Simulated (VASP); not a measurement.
# Ga4SbAs3 (Cm) in VASP: further runs, part 2 of 2

VASP 6.6.1. The steps go on from the part before.

## (3) Single point, PBE

This run uses another cell than the first one, of 25.24 Å³/atom, 1.042 times its volume.

File INCAR:

```
  PREC = Accurate
  ENCUT = 520
  EDIFF = 1E-6
  ISMEAR = -1
  SIGMA = 0.02
  LREAL = False
  LASPH = True
  NELM = 80
  ALGO = Normal
  ISIF = 2
  LWAVE = False
  LCHARG = False
  GGA = PE
  NBANDS = 46
```

File KPOINTS:

```
Automatic mesh
0
Gamma
  6 6 4
```

File POSCAR:

```
Ga4SbAs3
1.0
    7.6946788957     -2.0692948310      0.0325963554
    7.6946788957      2.0692948310      0.0325963554
   -3.3511453754      0.0000000000      6.3271538074
As Ga Sb
3 4 1
Direct
    1.0036515903      1.0036515903      0.6711971192
    0.7499828455      0.7499828455      0.0849430597
    0.4967775945      0.4967775945      0.1640604643
    0.1873055836      0.1873055836      0.8648370156
    0.9368793563      0.9368793563      0.2730392181
    0.6798987135      0.6798987135      0.3340574481
    0.4448458330      0.4448458330      0.7766403490
    0.2506584832      0.2506584832      0.5812253259
```

Potentials or basis: VASP PAW PBE potentials, release 64 (As, Ga_d, Sb).

Run with:

```
cat potpaw_PBE.64/As/POTCAR potpaw_PBE.64/Ga_d/POTCAR potpaw_PBE.64/Sb/POTCAR > POTCAR
mpirun -np 1 vasp_std > vasp.out
```

OUTCAR:

```text
PREC = Accurate
   ENCUT = 520
   EDIFF = 1E-6
   ISMEAR = -1
   LREAL = False
   LASPH = True
   NELM = 80
   ISIF = 2
   GGA = PE

 ion  position               nearest neighbor table
   1  0.004  0.004  0.671-   4 2.50   7 2.51   7 2.51   5 2.54
   2  0.750  0.750  0.085-   6 2.48   4 2.51   4 2.51   5 2.55
   3  0.497  0.497  0.164-   6 2.50   7 2.50   5 2.53   5 2.53
   4  0.187  0.187  0.865-   1 2.50   2 2.51   2 2.51   8 2.63
   5  0.937  0.937  0.273-   3 2.53   3 2.53   1 2.54   2 2.55
   6  0.680  0.680  0.334-   2 2.48   3 2.50   8 2.61   8 2.61
   7  0.445  0.445  0.777-   3 2.50   1 2.51   1 2.51   8 2.65
   8  0.251  0.251  0.581-   6 2.61   6 2.61   4 2.63   7 2.65

  LATTYP: Found a base centered monoclinic cell.
 ALAT       =    15.3894958761
 B/A-ratio  =     0.2689230171
 C/A-ratio  =     0.4652408387
 COS(beta)  =    -0.4643009762

  Lattice vectors:

 A1 = (   7.6946788957,  -2.0692948310,   0.0325963554)
 A2 = (   7.6946788957,   2.0692948310,   0.0325963554)
 A3 = (  -3.3511453754,   0.0000000000,   6.3271538074)

[... 190 lines left out ...]
 Fermi energy:         3.9742231771

 k-point     1 :       0.0000    0.0000    0.0000
  band No.  band energies     occupation
      1     -11.1849      2.00000
      2     -11.1642      2.00000
      3     -11.1362      2.00000
      4     -11.1015      2.00000
      5     -11.0939      2.00000
      6     -11.0794      2.00000
[... 1165 lines left out ...]
     45       8.5179      0.00000
     46       8.7326      0.00000

 [... further k-points ...]

------------------------ aborting loop because EDIFF is reached ----------------------------------------

  FORCE on cell =-STRESS in cart. coord.  units (eV):
  Direction    XX          YY          ZZ          XY          YZ          ZX
  --------------------------------------------------------------------------------------
  -------------------------------------------------------------------------------------
  Total        0.2006434      0.1813455      0.1812692      0.0000000      0.0000000      0.0035331
  in kB        1.5918824      1.4387744      1.4381696      0.0000000      0.0000000      0.0280313
  external PRESSURE =       1.4896088 kB  Pullay stress =       0.0000000 kB

 VOLUME and BASIS-vectors are now :
 -----------------------------------------------------------------------------
  energy-cutoff  :      520.00
  volume of cell :      201.94
      direct lattice vectors                 reciprocal lattice vectors
     7.694678896 -2.069294831  0.032596355     0.064834501 -0.241628207  0.034339269
     7.694678896  2.069294831  0.032596355     0.064834501  0.241628207  0.034339269
    -3.351145375  0.000000000  6.327153807    -0.000668031  0.000000000  0.157695128

 POSITION                                       TOTAL-FORCE (eV/Angst)
 -----------------------------------------------------------------------------------
     -2.19308      0.00000      4.24701         0.004643      0.000000      0.002565
     11.25710      0.00000      0.58634         0.001167      0.000000      0.004693
      7.09530      0.00000      1.07042        -0.003665      0.000000     -0.001826
     -0.01568      0.00000      5.48417        -0.000038      0.000000     -0.004439
     13.50298      0.00000      1.78864        -0.000435      0.000000      0.000795
      9.34373      0.00000      2.15796        -0.002723      0.000000      0.004839
      4.24326      0.00000      4.94292        -0.002454      0.000000     -0.002578
      1.90970      0.00000      3.69384         0.003504      0.000000     -0.004049
 -----------------------------------------------------------------------------------
    total drift:                               -0.000349      0.000000      0.000228

  FREE ENERGIE OF THE ION-ELECTRON SYSTEM (eV)
  ---------------------------------------------------
  free  energy   TOTEN  =       -31.8870974992 eV

  energy  without entropy=      -31.8867664116  energy(sigma->0) =      -31.88693196
```

OSZICAR:

```text
N       E                     dE             d eps       ncg     rms          rms(c)
DAV:   1     0.629254774373E+03    0.62925E+03   -0.32280E+04  4632   0.212E+03
DAV:   2     0.668851287153E+02   -0.56237E+03   -0.54263E+03  4628   0.584E+02
DAV:   3    -0.265614210607E+02   -0.93447E+02   -0.90899E+02  5044   0.166E+02
DAV:   4    -0.322444792474E+02   -0.56831E+01   -0.56455E+01  5448   0.419E+01
DAV:   5    -0.323947919596E+02   -0.15031E+00   -0.15012E+00  5164   0.685E+00    0.582E+00
DAV:   6    -0.319380156911E+02    0.45678E+00   -0.83836E-01  5944   0.103E+01    0.343E+00
DAV:   7    -0.318833576140E+02    0.54658E-01   -0.50360E-01  5098   0.345E+00    0.944E-01
DAV:   8    -0.318848797615E+02   -0.15221E-02   -0.10236E-01  5504   0.344E+00    0.235E-01
DAV:   9    -0.318860878285E+02   -0.12081E-02   -0.13364E-02  5376   0.147E+00    0.924E-02
DAV:  10    -0.318866821303E+02   -0.59430E-03   -0.25573E-03  5078   0.543E-01    0.607E-02
DAV:  11    -0.318870208514E+02   -0.33872E-03   -0.62911E-04  4960   0.246E-01    0.213E-02
DAV:  12    -0.318870899679E+02   -0.69116E-04   -0.14530E-04  5130   0.140E-01    0.804E-03
DAV:  13    -0.318870950832E+02   -0.51153E-05   -0.35116E-05  6106   0.475E-02    0.551E-03
DAV:  14    -0.318870970055E+02   -0.19223E-05   -0.51675E-06  4878   0.189E-02    0.199E-03
DAV:  15    -0.318870974992E+02   -0.49372E-06   -0.10101E-06  3284   0.922E-03
   1 F= -.31887097E+02 E0= -.31886932E+02  d E =-.331088E-03
```

stdout:

```text
POSCAR found type information on POSCAR AsGaSb
 POSCAR found :  3 types and       8 ions
 scaLAPACK will be used
 LDA part: xc-table for (Slater+PW92), standard interpolation
 POSCAR, INCAR and KPOINTS ok, starting setup
 FFT: planning ... GRIDC
 FFT: planning ... GRID_SOFT
 FFT: planning ... GRID
 WAVECAR not read
 entering main loop
```

Wall time 8 min (1 thread of Intel Xeon 6975P-C (Granite Rapids), shared host); peak memory 0.65 GiB.

Results:

| Quantity | Value |
| --- | --- |
| Free energy | -31.8871 eV |
| Pressure | 0.1 GPa |
| Largest force | 0.006 eV/Å |
| Band gap on the k mesh | 0.08 eV, direct |

Forces in eV/Å, atoms in the order of the input:
```
As   0.005  0.000  0.003
As   0.001  0.000  0.005
As  -0.004  0.000 -0.002
Ga   0.000  0.000 -0.004
Ga   0.000  0.000  0.001
Ga  -0.003  0.000  0.005
Ga  -0.002  0.000 -0.003
Sb   0.004  0.000 -0.004
```

Levels at points of the mesh, in eV from the valence-band top:
| k point | band 33 | band 34 | band 35 | band 36 | band 37 | band 38 | band 39 | band 40 |
| --- | --- | --- | --- | --- | --- | --- | --- | --- |
| (0.00, 0.00, 0.00) | -1.23 | -0.35 | -0.23 | 0.00 | 0.08 | 0.42 | 0.96 | 1.34 |
| (0.50, 0.00, 0.00) | -2.59 | -2.50 | -1.86 | -1.55 | 1.96 | 2.18 | 3.01 | 3.12 |
| (0.50, 0.50, 0.00) | -1.01 | -0.99 | -0.49 | -0.29 | 0.70 | 0.95 | 1.38 | 2.09 |
| (0.00, 0.00, 0.50) | -1.47 | -1.22 | -0.99 | -0.58 | 1.01 | 1.10 | 1.91 | 2.57 |
| (0.50, 0.00, 0.50) | -2.19 | -1.99 | -1.84 | -1.16 | 0.92 | 1.07 | 1.13 | 1.94 |
| (0.50, 0.50, 0.50) | -1.40 | -1.21 | -1.03 | -0.58 | 0.98 | 1.57 | 1.84 | 2.00 |

Caveat: spin-orbit coupling is left out, which moves the levels of the heavy elements. A k mesh can miss the band edges.
